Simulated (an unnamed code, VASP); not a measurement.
## Two plane-wave programs on MnSb

The input INCAR:

```
SYSTEM = MnSb
PREC = Accurate
ENCUT = 680
EDIFF = 1E-6
ISMEAR = -1
SIGMA = 0.05
LREAL = .False.
LASPH = .True.
NELM = 200
ALGO = Normal
ISIF = 2
LWAVE = .False.
LCHARG = .False.
ISPIN = 2
MAGMOM = 0 0 4 4
LORBIT = 11
LMAXMIX = 4
LDAU = .True.
LDAUTYPE = 2
LDAUL = -1 2
LDAUU = 0 6
LDAUJ = 0 0
LDAUPRINT = 1
NBANDS = 42
GGA_COMPAT = .False.
```

KPOINTS

```
regular mesh
0
Gamma
  7 7 5
  0 0 0
```

Contents of POSCAR:

```
MnSb
1.0
    4.1500000000      0.0000000000      0.0000000000
   -2.0750000000      3.5940054257      0.0000000000
    0.0000000000      0.0000000000      5.7800000000
Sb Mn
2 2
Direct
    0.6666666667      0.3333333333      0.7500000000
    0.3333333333      0.6666666667      0.2500000000
    0.0000000000      0.0000000000      0.5000000000
    0.0000000000      0.0000000000      0.0000000000
```

input.yaml

```yaml
crystal:
  lattice:
    - [4.15, 0.0, 0.0]
    - [-2.075, 3.5940054257, 0.0]
    - [0.0, 0.0, 5.78]
  atoms:
    - { symbol: Sb, position: [0.6666666667, 0.3333333333, 0.75] }
    - { symbol: Sb, position: [0.3333333333, 0.6666666667, 0.25] }
    - { symbol: Mn, position: [0.0, 0.0, 0.5], spin: 4.0 }
    - { symbol: Mn, position: [0.0, 0.0, 0.0], spin: 4.0 }
hamiltonian:
  xc: lda
  pseudopotentials: { kind: paw }
  hubbard: { sites: [{ species: Mn, l: d, u_eff: 6.0 }] }
magnetization:
  spin_polarized: true
kpoints:
  mp_grid: { grid: [7, 7, 5] }
  band_path:
    path:
      - [[0.0, 0.0, 0.0], [0.5, 0.0, 0.0], [0.3333333333, 0.3333333333, 0.0], [0.0, 0.0, 0.0], [0.0, 0.0, 0.5], [0.5, 0.0, 0.5], [0.3333333333, 0.3333333333, 0.5], [0.0, 0.0, 0.5]]
      - [[0.5, 0.0, 0.5], [0.5, 0.0, 0.0]]
      - [[0.3333333333, 0.3333333333, 0.0], [0.3333333333, 0.3333333333, 0.5]]
    npoints: 14
scf:
  occupations: { method: fermi_dirac, width: 0.05 }
  n_extra_bands: 10
output:
  forces: true
  stress: true
  eigenvalues: true
  fatbands: false
```

Alike in both runs: functional LDA; k mesh 7 × 7 × 5; occupations fermi-dirac, width 0.05 eV; collinear spin; Hubbard terms Mn d U = 6.0 eV.

```csv
,VASP,unnamed code
version,VASP 6.6.1,unnamed code
potentials or method,"VASP PAW LDA potentials, release 64 (Sb_d_GW, Mn_sv)",unnamed-code PAW
plane-wave cutoff (eV),680,420
valence electrons in the cell,60,60
task,single point,band structure
```

VASP gave:

| Item | Value |
| --- | --- |
| gap on the k mesh at the Fermi level (eV) | none |
| pressure (GPa) | 2.8 |
| traceless stress, the component that is largest in VASP (GPa) | 1.75 |
| net moment per atom (μB) | 2.04 |
| size of the moment on the site where the two differ most (μB) | 4.20 |

What did the unnamed code give for the same quantities?

gap on the k mesh at the Fermi level (eV): none; pressure (GPa): 4.8; traceless stress, the component that is largest in VASP (GPa): 1.50; net moment per atom (μB): 2.06; size of the moment on the site where the two differ most (μB): 4.29.

LDA's correlation is that of Perdew and Zunger in VASP and of Perdew and Wang (1992) in the unnamed code. Site moments also hang on the region over which each program counts them. The programs project onto different local orbitals, so the same U acts differently, and such runs can settle in different states. A gap of «none» marks a metal or a gap that the smearing closes.

Neither program's run includes spin-orbit coupling. Noted on the unnamed code's run: the magnetic or orbital state may not be the lowest.

Run times:

- unnamed code: 14 s of wall time on 2 threads of an Arm Neoverse V2, started by `dft run input.yaml --threads 2 --pin off --max-ram 5632MiB --backend cpu --events-out ev --progress --plain --runs-dir out`.

Each time is that of a single run on a shared host, so it is rough. A run may also have computed things that aren't shown. The unnamed code was a development build.
